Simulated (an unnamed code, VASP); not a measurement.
WC in VASP and in the unnamed code

File INCAR:

```
SYSTEM = WC
PREC = Accurate
ENCUT = 520
EDIFF = 1E-7
ISMEAR = 0
SIGMA = 0.15
LREAL = .False.
LASPH = .True.
NELM = 60
ALGO = Normal
ISIF = 2
LWAVE = .False.
LCHARG = .False.
GGA = PS
NBANDS = 16
```

KPOINTS

```
Automatic mesh
0
Gamma
  18 18 18
  0 0 0
```

POSCAR

```
WC
1.0
    0.0000000000      2.1926840000      2.1926840000
    2.0282327000      0.0000000000      2.1926840000
    2.0282327000      2.1926840000      0.0000000000
W C
1 1
Direct
    0.0000000000      0.0000000000      0.0000000000
    0.5000000000      0.5000000000      0.5000000000
```

Input for the unnamed code:

```yaml
crystal:
  lattice:
    - [0.0, 2.192684, 2.192684]
    - [2.0282327, 0.0, 2.192684]
    - [2.0282327, 2.192684, 0.0]
  atoms:
    - { symbol: W, position: [0.0, 0.0, 0.0] }
    - { symbol: C, position: [0.5, 0.5, 0.5] }
basis:
  ecutwfc: 420
kpoints:
  mp_grid: { grid: [18, 18, 18] }
hamiltonian:
  xc: pbesol
scf:
  occupations: { method: gaussian, width: 0.15 }
output:
  forces: true
  stress: true
  eigenvalues: true
```

Change from the starting cell: strain -0.0750 x Voigt [1, 0, 0, 0, 0, 0], atoms carried along.

Alike in both runs: task single point; functional PBEsol; k mesh 18 × 18 × 18; occupations gaussian, width 0.15 eV; no spin polarisation.

|  | VASP | unnamed code |
| --- | --- | --- |
| version | VASP 6.6.1 | unnamed code |
| potentials or method | VASP PAW PBE potentials, release 64 (W_sv, C) | scalar-relativistic, plane waves, PAW |
| plane-wave cutoff (eV) | 520 | 420 |
| valence electrons in the cell | 18 | 18 |

|  | VASP | unnamed code | unnamed code less VASP |
| --- | --- | --- | --- |
| gap on the k mesh at the Fermi level (eV) | none | none | - |
| pressure (GPa) | 29.2 | 27.8 | -1.46 |
| traceless stress, the component that is largest in VASP (GPa) | 47.50 | 47.20 | -0.298 |

VASP's potentials were made for PBE, not for PBEsol. A gap of «none» marks a metal or a gap that the smearing closes.

Spin-orbit coupling is off throughout.

Cost of the runs:

|  | VASP | unnamed code |
| --- | --- | --- |
| wall time | not given | 4.7 s |
| run on | 1 core | 1 thread |
| processor | AMD EPYC 7571 | not recorded |
| launch command | `mpirun -np 1 vasp_std > vasp.out` | `dft run input.yaml --threads 1 --pin off --max-ram 1228MiB --backend cpu --events-out ev --progress --plain --runs-dir out` |

Each run was timed once on a shared host, so it is rough. A run may also have computed things that aren't shown. The unnamed code was a development build. These times show the scale of the cost.
